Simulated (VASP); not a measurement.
# AlAs4: single point with PBE

Crystal: AlAs4.

```xyz
10
Lattice="4.3167 0.0000 0.0000 0.0000 9.7523 0.0000 0.0000 0.0000 5.5901" Properties=species:S:1:pos:R:3 pbc="T T T"
Al    0.0000    0.0000    0.0000
Al    2.1583    4.8761    0.0000
As    4.0019    3.6077    1.2411
As    0.3147    6.1446    1.2411
As    0.3147    3.6077    4.3489
As    4.0019    6.1446    4.3489
As    2.4731    1.2684    4.3489
As    1.8436    8.4839    4.3489
As    1.8436    1.2684    1.2411
As    2.4731    8.4839    1.2411
```

The cell was generated, and may not be a known phase.

| Item | Value |
| --- | --- |
| Program | VASP 6.6.1 |
| Task | single point |
| Functional | PBE |
| Potentials or basis | VASP PAW PBE potentials, release 64 (Al, As) |
| Cutoff | 500 eV |
| k mesh | 3 × 2 × 3 |
| Occupations | gaussian, width 0.2 eV |
| Spin | no spin polarisation |
| Dipole correction | no |
| Further INCAR settings | ALGO = Normal; EDIFF = 1e-06; NBANDS = 34 |

- Pressure: 0.3 GPa
- Largest force: 0.096 eV/Å
- Band gap on the k mesh: zero (bands 23 and 24 overlap by 1.45 eV)

Forces in eV/Å, atoms in the order of the input:
```
Al   0.000  0.000  0.000
Al   0.000  0.000  0.000
As   0.008 -0.067  0.068
As  -0.008  0.067  0.068
As  -0.008 -0.067 -0.068
As   0.008  0.067 -0.068
As  -0.008  0.067 -0.068
As   0.008 -0.067 -0.068
As   0.008  0.067  0.068
As  -0.008 -0.067  0.068
```

Stress tensor (GPa, compression positive):
```
-0.44  0.00  0.00
 0.00  0.80  0.00
 0.00  0.00  0.64
```

Levels at points of the mesh, in eV from the Fermi level:
```csv
k point,band 21,band 22,band 23,band 24,band 25,band 26
"(0.00, 0.00, 0.00)",-1.10,-0.40,-0.05,0.14,0.64,1.42
"(0.00, 0.50, 0.00)",-0.79,-0.79,-0.69,-0.69,1.69,1.69
```

Run time: 110 s on 1 thread of Intel Xeon 8481C, on a shared host, peak memory 0.31 GiB.

Caveat: the k points lie up to 0.49 Å⁻¹ apart, too coarse for converged energies and pressures of a metal; this functional lacks dispersion, which binds layers or chains, so the pressure and a relaxed spacing across them are unreliable.
